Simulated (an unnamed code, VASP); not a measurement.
## One calculation of BiTe, two programs

File POSCAR:

```
BiTe
1.0
    2.4558996751      1.4179143385      3.2282303593
   -2.4558996751      1.4179143385      3.2282303593
    0.0000000000     -2.8358286770      3.2282303593
Bi Te
1 1
Direct
    0.5000000000      0.5000000000      0.5000000000
    0.0000000000      0.0000000000      0.0000000000
```

Contents of INCAR.step1:

```
PREC     = Accurate       # precision mode
ENCUT    = 520            # plane-wave cutoff, eV
ISMEAR   = -1             # smearing method
SIGMA    = 0.1            # smearing width, eV
LREAL    = False          # projectors in reciprocal space
LASPH    = True           # aspherical terms in the spheres
NELM     = 60             # most SCF steps
NBANDS   = 18             # bands
GGA      = PE             # functional
ALGO     = Normal         # electronic algorithm
EDIFF    = 1E-4           # SCF threshold, eV
LWAVE    = True           # write WAVECAR
LCHARG   = False          # write CHGCAR
```

File INCAR.step2:

```
PREC     = Accurate       # precision mode
ENCUT    = 520            # plane-wave cutoff, eV
EDIFF    = 1E-6           # SCF threshold, eV
ISMEAR   = -1             # smearing method
SIGMA    = 0.1            # smearing width, eV
LREAL    = False          # projectors in reciprocal space
LASPH    = True           # aspherical terms in the spheres
NELM     = 60             # most SCF steps
ALGO     = Normal         # electronic algorithm
ISIF     = 2              # what is computed and relaxed
LWAVE    = False          # write WAVECAR
LCHARG   = True           # write CHGCAR
METAGGA  = R2SCAN         # meta-GGA
LMIXTAU  = True         
LELF     = True           # ELF
LVHAR    = True         
NBANDS   = 18             # bands
ISTART   = 1
```

Contents of KPOINTS:

```
Automatic mesh
0
Gamma
  12 12 12
```

Input for the unnamed code:

```yaml
crystal:
  lattice:
    - [2.4558996751, 1.4179143385, 3.2282303593]
    - [-2.4558996751, 1.4179143385, 3.2282303593]
    - [0.0, -2.835828677, 3.2282303593]
  atoms:
    - { symbol: Bi, position: [0.5, 0.5, 0.5] }
    - { symbol: Te, position: [0.0, 0.0, 0.0] }
basis:
  ecutwfc: 500
kpoints:
  mp_grid: { grid: [12, 12, 12] }
hamiltonian:
  xc: r2scan
scf:
  occupations: { method: fermi_dirac, width: 0.1 }
output:
  forces: true
  stress: true
  eigenvalues: true
```

Alike in both runs: task single point; functional r2SCAN; k mesh 12 × 12 × 12; occupations fermi-dirac, width 0.1 eV; no spin polarisation.

|  | VASP | unnamed code |
| --- | --- | --- |
| version | VASP 6.6.1 | unnamed code |
| potentials or method | VASP PAW PBE potentials, release 64 (Bi_d, Te) | scalar-relativistic, plane waves, PAW |
| plane-wave cutoff (eV) | 520 | 500 |
| valence electrons in the cell | 21 | 31 |

```csv
,VASP,unnamed code,unnamed code less VASP
gap on the k mesh at the Fermi level (eV),none,none,-
pressure (GPa),-1.2,-1.1,+0.03
"traceless stress, the component that is largest in VASP (GPa)",0.88,0.88,-0.005
```

VASP's potentials were made for PBE, not for r2SCAN. A gap of «none» marks a metal or a gap that the smearing closes. VASP's potentials hold 21 valence electrons a cell and the unnamed code's 31, so a difference there can come from the potentials and not from the codes.

Spin-orbit coupling is off throughout.

Run times:

|  | unnamed code | VASP |
| --- | --- | --- |
| wall time | 30 s | not given |
| run on | 1 thread | 1 core |
| processor | AMD EPYC 7R43 (Zen 3) | Intel Xeon 6975P-C (Granite Rapids) |
| launch command | `dft run input.yaml --threads 1 --pin off --max-ram 2560MiB --backend cpu --events-out ev --progress --plain --runs-dir out` | `mpirun -np 1 vasp_std > vasp.out` |

Each run was timed once on a shared host, so it is rough. A time includes anything else that the run computed. The unnamed code was a development build.
